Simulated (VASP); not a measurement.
A run of VASP 6.6.1:

INCAR

```
PREC = Accurate ; ENCUT = 500
EDIFF = 1E-7 ; ISMEAR = 0
SIGMA = 0.2 ; LREAL = False
LASPH = True ; NELM = 120
ALGO = Normal ; ISIF = 3
LWAVE = False ; LCHARG = False
GGA = PE ; IBRION = 2
NSW = 36 ; EDIFFG = -0.08
GGA_COMPAT = False ; NELMIN = 4
```

Contents of KPOINTS:

```
Automatic mesh
0
Gamma
  3 3 3
```

Contents of POSCAR:

```
ZrSi7
1.0
    5.2000000000      0.0000000000      0.0000000000
    0.0000000000      5.2000000000      0.0000000000
    0.0000000000      0.0000000000      5.2000000000
Zr Si
1 7
Direct
    0.0000000000      0.0000000000      0.0000000000
    0.7600000000      0.2400000000      0.7600000000
    0.2400000000      0.7600000000      0.7600000000
    0.7600000000      0.7600000000      0.2400000000
    0.2400000000      0.2400000000      0.2400000000
    0.5000000000      0.0000000000      0.5000000000
    0.0000000000      0.5000000000      0.5000000000
    0.5000000000      0.5000000000      0.0000000000
```

Potentials or basis: VASP PAW PBE potentials, release 64 (Zr_sv, Si).

Launch:

```bash
$ cat potpaw_PBE.64/Zr_sv/POTCAR potpaw_PBE.64/Si/POTCAR > POTCAR
$ mpirun -np 1 vasp_std > vasp.out
```

Hardware: 1 thread of Intel Xeon 8481C (shared host).

Question: How long does it take, and how much memory?

Answer: Run time: 2.5 min on 1 thread of Intel Xeon 8481C (shared host), peak memory 0.24 GiB. Counts: scf iterations 101, k points 4, ion steps 8.
